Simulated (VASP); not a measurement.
# AcS2 (Fm-3m) in VASP: a series of runs

The runs below take AcS2 through single point, with PBE.

Everything below comes from runs of VASP 6.6.1. Logs are shortened: lines on timing, memory, paths and dates and some standing lists are left out, and cuts for length are marked.

**1. The cell of the first run**

It takes space group Fm-3m (No. 225, cubic). The conventional cell has a = 7.213 Å, b = 7.213 Å, c = 7.213 Å, α = 90.00°, β = 90.00°, γ = 90.00°. Ac (site symmetry m-3m) has 8 S at 3.12 Å within 4.1 Å. S (site symmetry -43m) has 4 Ac at 3.12 Å and 6 S at 3.61 Å within 4.1 Å.

**2. Single point, PBE (31.27 Å³/atom)**

Input file INCAR:

```
SYSTEM = AcS2
PREC = Accurate ; ENCUT = 500
EDIFF = 1E-6 ; ISMEAR = 0
SIGMA = 0.05 ; LREAL = .False.
LASPH = .True. ; NELM = 200
ALGO = Normal ; ISIF = 2
LWAVE = .False. ; LCHARG = .False.
GGA = PE ; NBANDS = 18
GGA_COMPAT = .False. ; LMAXMIX = 6
```

Input file KPOINTS:

```
Automatic mesh
0
Gamma
  8 8 8
  0 0 0
```

Input file POSCAR:

```
AcS2
1.0
    0.0000000000      3.6064757172      3.6064757172
    3.6064757172      0.0000000000      3.6064757172
    3.6064757172      3.6064757172      0.0000000000
Ac S
1 2
Direct
    0.0000000000      0.0000000000      0.0000000000
    0.2500000000      0.2500000000      0.2500000000
    0.7500000000      0.7500000000      0.7500000000
```

Potentials or basis: VASP PAW PBE potentials, release 64 (Ac, S).

Launch:

```
cat potpaw_PBE.64/Ac/POTCAR potpaw_PBE.64/S/POTCAR > POTCAR
mpirun -np 1 vasp_std > vasp.out
```

OUTCAR:

```text
SYSTEM = AcS2
   PREC = Accurate
   ENCUT = 500
   EDIFF = 1E-6
   ISMEAR = 0
   LREAL = .False.
   LASPH = .True.
   NELM = 200
   ISIF = 2
   GGA = PE

 ion  position               nearest neighbor table
   1  0.000  0.000  0.000-   3 3.12   3 3.12   3 3.12   2 3.12   2 3.12   2 3.12   3 3.12   2 3.12

   2  0.250  0.250  0.250-   1 3.12   1 3.12   1 3.12   1 3.12
   3  0.750  0.750  0.750-   1 3.12   1 3.12   1 3.12   1 3.12

  LATTYP: Found a face centered cubic cell.
 ALAT       =     7.2129514344

  Lattice vectors:

 A1 = (   0.0000000000,   3.6064757172,   3.6064757172)
 A2 = (   3.6064757172,   0.0000000000,   3.6064757172)
 A3 = (   3.6064757172,   3.6064757172,   0.0000000000)

Analysis of symmetry for initial positions (statically):
=====================================================================
 Subroutine PRICEL returns:
 Original cell was already a primitive cell.

 Routine SETGRP: Setting up the symmetry group for a
 face centered cubic supercell.

 Subroutine GETGRP returns: Found 48 space group operations
 (whereof 48 operations were pure point group operations)
 out of a pool of 48 trial point group operations.

The static configuration has the point symmetry O_h .

Analysis of symmetry for dynamics (positions and initial velocities):
=====================================================================
 Subroutine PRICEL returns:
 Original cell was already a primitive cell.

 Routine SETGRP: Setting up the symmetry group for a
 face centered cubic supercell.

 Subroutine GETGRP returns: Found 48 space group operations
 (whereof 48 operations were pure point group operations)
 out of a pool of 48 trial point group operations.

The dynamic configuration has the point symmetry O_h .

 Subroutine INISYM returns: Found 48 space group operations
 (whereof 48 operations are pure point group operations),
 and found     1 'primitive' translations

----------------------------------------------------------------------------------------

                                     Primitive cell

  volume of cell :      93.8165

  direct lattice vectors                    reciprocal lattice vectors
     0.000000000  3.606475717  3.606475717    -0.138639503  0.138639503  0.138639503
     3.606475717  0.000000000  3.606475717     0.138639503 -0.138639503  0.138639503
     3.606475717  3.606475717  0.000000000     0.138639503  0.138639503 -0.138639503

  length of vectors
     5.100326872  5.100326872  5.100326872     0.240130663  0.240130663  0.240130663

  position of ions in fractional coordinates (direct lattice)
     0.000000000  0.000000000  0.000000000
     0.250000000  0.250000000  0.250000000
     0.750000000  0.750000000  0.750000000

  ion indices of the primitive-cell ions
   primitive index   ion index
                 1           1
                 2           2
                 3           3

----------------------------------------------------------------------------------------

 KPOINTS: Automatic mesh

Automatic generation of k-mesh.
 Grid dimensions read from file:
 generate k-points for:    8    8    8

 Generating k-lattice:

  Cartesian coordinates                     Fractional coordinates (reciprocal lattice)
    -0.017329938  0.017329938  0.017329938     0.125000000  0.000000000  0.000000000
     0.017329938 -0.017329938  0.017329938     0.000000000  0.125000000  0.000000000
     0.017329938  0.017329938 -0.017329938     0.000000000  0.000000000  0.125000000

  Length of vectors
     0.030016333  0.030016333  0.030016333

  Shift w.r.t. Gamma in fractional coordinates (k-lattice)
     0.000000000  0.000000000  0.000000000

 Subroutine IBZKPT returns following result:
 ===========================================

 Found     29 irreducible k-points:

 Following reciprocal coordinates:
            Coordinates               Weight
  0.000000  0.000000  0.000000      1.000000
  0.125000  0.000000  0.000000      8.000000
  0.250000  0.000000  0.000000      8.000000
  0.375000  0.000000  0.000000      8.000000
  0.500000  0.000000  0.000000      4.000000
  0.125000  0.125000  0.000000      6.000000
[... 16 lines left out ...]
  0.500000  0.250000  0.125000     48.000000
 -0.375000  0.250000  0.125000     24.000000
 [... further k-points ...]
   k-points           NKPTS =     29   k-points in BZ     NKDIM =     29   number of bands    NBANDS=     18
   number of dos      NEDOS =    301   number of ions     NIONS =      3
   total plane-waves  NPLWV =  64000
   dimension x,y,z NGX =    40 NGY =   40 NGZ =   40
   dimension x,y,z NGXF=    80 NGYF=   80 NGZF=   80
   ions per type =               1   2
   NGX,Y,Z   is equivalent  to a cutoff of  13.04, 13.04, 13.04 a.u.
   NGXF,Y,Z  is equivalent  to a cutoff of  26.08, 26.08, 26.08 a.u.
 SYSTEM =  AcS2
   PREC   = accura    normal or accurate (medium, high low for compatibility)
   ISTART =      0    job   : 0-new  1-cont  2-samecut
   ICHARG =      2    charge: 1-file 2-atom 10-const
   ISPIN  =      1    spin polarized calculation?
   LNONCOLLINEAR =      F non collinear calculations
   LSORBIT =      F    spin-orbit coupling
   LASPH  =      T    aspherical Exc in radial PAW
   ENCUT  =  500.0 eV  36.75 Ry    6.06 a.u.   9.30  9.30  9.30*2*pi/ulx,y,z
   NELM   =    200;   NELMIN=  2; NELMDL= -5     # of ELM steps
   EDIFF  = 0.1E-05   stopping-criterion for ELM
   LREAL  =      F    real-space projection
   EDIFFG = 0.1E-04   stopping-criterion for IOM
   NSW    =      0    number of steps for IOM
   IBRION =     -1    ionic relax: 0-MD 1-quasi-New 2-CG
   NFREE  =      0    steps in history (QN), initial steepest desc. (CG)
   ISIF   =      2    stress and relaxation
   ISYM   =      2    0-nonsym 1-usesym 2-fastsym
   POTIM  = 0.5000    time-step for ionic-motion
   TEBEG  =    0.0;   TEEND  =   0.0 temperature during run
   PSTRESS=    0.0 pullay stress
   NELECT =      23.0000    total number of electrons
   NUPDOWN=      -1.0000    fix difference up-down
   EMIN   =  10.00;   EMAX   =-10.00  energy-range for DOS
[... 5 lines left out ...]
     AMIX     =   0.40;   BMIX     =  1.00
     AMIX_MAG =   1.60;   BMIX_MAG =  1.00
  volume/ion in A,a.u.               =      31.27       211.03
  Fermi-wavevector in a.u.,A,eV,Ry     =   1.024608  1.936228 14.283691  1.049822
  Thomas-Fermi vector in A             =   2.158404
   LORBIT       =      0    0 simple, 1 ext, 2 COOP (PROOUT), +10 PAW based schemes
   GGA     = PE    functional components
   LHFCALC =     F    Hartree Fock is set to
   AEXX    =    0.0000 exact exchange contribution
   IVDW    =     0    specifies the selected vdW correction
   LEPSILON=     F    determine dielectric tensor
   LRPA    =     F    only Hartree local field effects (RPA)
 non-spin polarized calculation
 Gauss-broadening in eV      SIGMA  =   0.05
  energy-cutoff  :      500.00
  volume of cell :       93.82
 maximum number of plane-waves:      2421
 NGX is ok and might be reduce to    40
   NGX = 19   NGY = 19   NGZ = 19

 number of electron      23.0000002 magnetization

 Free energy of the ion-electron system (eV)
  ---------------------------------------------------
  ext. energy  EPLUGINS =         0.00000000
  ---------------------------------------------------
  free energy    TOTEN  =       -16.81335372 eV

  energy without entropy =      -16.80299265  energy(sigma->0) =      -16.80817318

 E-fermi :   2.8908     XC(G=0):  -8.7649

 val. band max:        2.8859130870   @ k =  -0.3750   0.2500   0.0000
 cond. band min:       2.9158870647   @ k =  -0.2500   0.3750   0.1250
 fundamental gap:      0.0299739777
 Fermi energy:         2.8907812951

 k-point     1 :       0.0000    0.0000    0.0000
  band No.  band energies     occupation
      1     -30.8644      2.00000
      2     -10.5615      2.00000
      3     -10.5615      2.00000
      4     -10.5615      2.00000
      5      -8.4715      2.00000
      6      -7.2852      2.00000
[... 10 lines left out ...]
     17       9.9000      0.00000
     18       9.9126      0.00000

 k-point     2 :       0.1250    0.0000    0.0000
  band No.  band energies     occupation
      1     -30.8638      2.00000
      2     -10.6623      2.00000
      3     -10.5670      2.00000
      4     -10.5670      2.00000
      5      -8.3104      2.00000
      6      -7.3385      2.00000
[... 10 lines left out ...]
     17       9.7220      0.00000
     18       9.7227      0.00000

 k-point     3 :       0.2500    0.0000    0.0000
  band No.  band energies     occupation
      1     -30.8622      2.00000
      2     -10.8614      2.00000
      3     -10.5802      2.00000
      4     -10.5802      2.00000
      5      -8.0175      2.00000
      6      -7.3948      2.00000
[... 10 lines left out ...]
     17       9.3409      0.00000
     18       9.3409      0.00000

 k-point     4 :       0.3750    0.0000    0.0000
  band No.  band energies     occupation
      1     -30.8607      2.00000
      2     -11.0218      2.00000
      3     -10.5933      2.00000
      4     -10.5933      2.00000
      5      -7.9361      2.00000
      6      -7.2490      2.00000
[... 375 lines left out ...]
      4     -10.5976      2.00000
      5      -7.7182      2.00000
      6      -7.5073      2.00000
[... 10 lines left out ...]
     17       9.5548      0.00000
     18       9.7094      0.00000

 k-point    23 :       0.5000    0.2500    0.1250
  band No.  band energies     occupation
      1     -30.8598      2.00000
      2     -10.9952      2.00000
      3     -10.7392      2.00000
      4     -10.6121      2.00000
      5      -7.6424      2.00000
      6      -7.3771      2.00000
[... 10 lines left out ...]
     17       9.1315      0.00000
     18       9.4799      0.00000

 k-point    24 :      -0.3750    0.2500    0.1250
  band No.  band energies     occupation
      1     -30.8593      2.00000
      2     -11.0134      2.00000
      3     -10.7780      2.00000
      4     -10.6189      2.00000
      5      -7.6650      2.00000
      6      -7.2650      2.00000
[... 10 lines left out ...]
     17       9.2165      0.00000
     18       9.3190      0.00000

 [... further k-points ...]

------------------------ aborting loop because EDIFF is reached ----------------------------------------

  FORCE on cell =-STRESS in cart. coord.  units (eV):
  Direction    XX          YY          ZZ          XY          YZ          ZX
  --------------------------------------------------------------------------------------
  -------------------------------------------------------------------------------------
  Total       -1.8997804     -1.8997804     -1.8997804      0.0000000      0.0000000      0.0000000
  in kB      -32.4440412    -32.4440412    -32.4440412      0.0000000      0.0000000      0.0000000
  external PRESSURE =     -32.4440412 kB  Pullay stress =       0.0000000 kB

 VOLUME and BASIS-vectors are now :
 -----------------------------------------------------------------------------
  energy-cutoff  :      500.00
  volume of cell :       93.82
      direct lattice vectors                 reciprocal lattice vectors
     0.000000000  3.606475717  3.606475717    -0.138639503  0.138639503  0.138639503
     3.606475717  0.000000000  3.606475717     0.138639503 -0.138639503  0.138639503
     3.606475717  3.606475717  0.000000000     0.138639503  0.138639503 -0.138639503

 POSITION                                       TOTAL-FORCE (eV/Angst)
 -----------------------------------------------------------------------------------
      0.00000      0.00000      0.00000         0.000000     -0.000000      0.000000
      1.80324      1.80324      1.80324         0.000000      0.000000      0.000000
      5.40971      5.40971      5.40971        -0.000000     -0.000000     -0.000000
 -----------------------------------------------------------------------------------
    total drift:                               -0.000000     -0.000000      0.000000

  FREE ENERGIE OF THE ION-ELECTRON SYSTEM (eV)
  ---------------------------------------------------
  free  energy   TOTEN  =       -16.8133537156 eV

  energy  without entropy=      -16.8029926477  energy(sigma->0) =      -16.80817318
```

Run time: 1.9 min. Hardware: 1 thread of Intel Xeon 8259CL, shared host; peak memory 0.24 GiB.

Results:

| Item | Value |
| --- | --- |
| Free energy | -16.8134 eV |
| Pressure | -3.2 GPa |
| Band gap on the k mesh | zero (an odd number of electrons rules out a gap without spin polarisation) |

Caveat: the cell stands under tension; spin-orbit coupling is left out, which moves the levels of the heavy elements; an odd number of electrons without spin polarisation forces a metal; a magnetic or distorted state may lie lower.

**3. Single point, PBE (32.15 Å³/atom)**

This run uses another cell than the first one, of 32.15 Å³/atom.

Input file INCAR:

```
ALGO = Normal ; EDIFF = 1E-6
ENCUT = 500 ; GGA = PE
GGA_COMPAT = False ; ISIF = 2
ISMEAR = 0 ; LASPH = True
LCHARG = False ; LMAXMIX = 6
LREAL = False ; LWAVE = False
NBANDS = 18 ; NELM = 200
PREC = Accurate ; SIGMA = 0.05
```

Input file KPOINTS:

```
k-points
0
Gamma
  8 8 8
```

Input file POSCAR:

```
AcS2
1.0
    0.0000000000      3.6398709109      3.6398709109
    3.6398709109      0.0000000000      3.6398709109
    3.6398709109      3.6398709109      0.0000000000
Ac S
1 2
Direct
    0.0000000000      0.0000000000      0.0000000000
    0.2500000000      0.2500000000      0.2500000000
    0.7500000000      0.7500000000      0.7500000000
```

Potentials or basis: VASP PAW PBE potentials, release 64 (Ac, S).

Launch:

```
cat potpaw_PBE.64/Ac/POTCAR potpaw_PBE.64/S/POTCAR > POTCAR
mpirun -np 1 vasp_std > vasp.out
```

Wall time 2.2 min (1 thread of Intel Xeon 8259CL, shared host); peak memory 0.24 GiB.

Results (log left out):

```yaml
Free_energy: -16.7516 eV
Pressure: -4.3 GPa
Band_gap_on_the_k_mesh: zero (an odd number of electrons rules out a gap without spin polarisation)
```

Levels at points of the mesh, in eV from the Fermi level:
```csv
k point,band 8,band 9,band 10,band 11,band 12,band 13,band 14,band 15,band 16,band 17
"(0.00, 0.00, 0.00)",-2.35,-2.35,0.07,0.07,0.07,3.72,3.72,4.35,6.90,6.92
"(0.50, 0.00, 0.00)",-1.74,-1.37,-1.00,-0.62,-0.62,4.40,4.40,5.27,5.61,6.42
"(0.50, 0.50, 0.00)",-1.42,-1.42,-0.24,-0.24,0.30,3.46,5.20,5.28,5.56,6.25
```

Caveat: the cell stands under tension; spin-orbit coupling is left out, which moves the levels of the heavy elements; an odd number of electrons without spin polarisation forces a metal; a magnetic or distorted state may lie lower.

The gap in the log of VASP goes by the Fermi energy; the results here count the filled bands.